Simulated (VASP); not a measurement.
Set up this calculation in VASP 6.6.1, as the native input.

| Item | Value |
| --- | --- |
| Task | relaxation of cell and atoms |
| Functional | PBE |
| Dispersion | D3(BJ) |
| Potentials or basis | VASP PAW PBE potentials, release 64 (Li_sv, Nb_sv, O) |
| Cutoff | 600 eV |
| k mesh | 6 × 6 × 4 |
| Occupations | gaussian, width 0.02 eV |
| Spin | no spin polarisation |
| Dipole correction | no |
| Further INCAR settings | ALGO = Normal; EDIFF = 1e-07; IBRION = 2; EDIFFG = -0.02; NSW = 90; ISIF = 3 |

The structure of LiNbO3 lies in POSCAR:

```
LiNbO3
1.0
    2.5154266644     -4.8013575244      0.0131959275
    2.5154266644      4.8013575244      0.0131959275
   -1.1684875393      0.0000000000      4.8619163328
Li Nb O
2 2 6
Direct
    0.3440996112      0.6559003888      0.5000000000
    0.6559003888      0.3440996112      0.5000000000
    0.1568411171      0.8431588829      0.0000000000
    0.8431588829      0.1568411171      0.0000000000
    0.7934985684      0.7934985684      0.7892067978
    0.2065014316      0.2065014316      0.2107932022
    0.0397295657      0.4489229582      0.7610634926
    0.5510770418      0.9602704343      0.2389365074
    0.9602704343      0.5510770418      0.2389365074
    0.4489229582      0.0397295657      0.7610634926
```

The input as run:

INCAR

```
SYSTEM = LiNbO3
PREC = Accurate
ENCUT = 600
EDIFF = 1E-7
ISMEAR = 0
SIGMA = 0.02
LREAL = .FALSE.
LASPH = .TRUE.
NELM = 100
ALGO = Normal
ISIF = 3
LWAVE = .FALSE.
LCHARG = .FALSE.
GGA = PE
IVDW = 12
IBRION = 2
NSW = 90
EDIFFG = -0.02
```

KPOINTS

```
regular mesh
0
G
  6 6 4
  0 0 0
```

Potentials or basis: VASP PAW PBE potentials, release 64 (Li_sv, Nb_sv, O).

Command:

```bash
$ cat potpaw_PBE.64/Li_sv/POTCAR potpaw_PBE.64/Nb_sv/POTCAR potpaw_PBE.64/O/POTCAR > POTCAR
$ mpirun -np 1 vasp_std > vasp.out
```

Results of the run:

The relaxed volume is 11.68 Å³/atom and the relaxed cell is a = 5.416 Å, b = 5.416 Å, c = 4.978 Å, α = 96.03°, β = 96.03°, γ = 124.82°. The space group after relaxing (to 0.1 Å) is C2/m (No. 12). The energy gained by relaxing is 0.2 meV/atom and the ionic steps are 9. The pressure after relaxing is 0.0 GPa and the largest force after relaxing is 0.013 eV/Å. The band gap on the k mesh is 3.44 eV (least direct gap 3.46 eV). The dispersion energy per atom is -0.205 eV.

Caveat: the cutoff is under 1.25 times the usual one of these potentials, so pressure, stress and relaxed cells hold a basis-set (Pulay) error.

Run time: 17 min on 1 thread of Intel(R) Xeon(R) 6975P-C (Granite Rapids), on a shared host, peak memory 0.46 GiB.
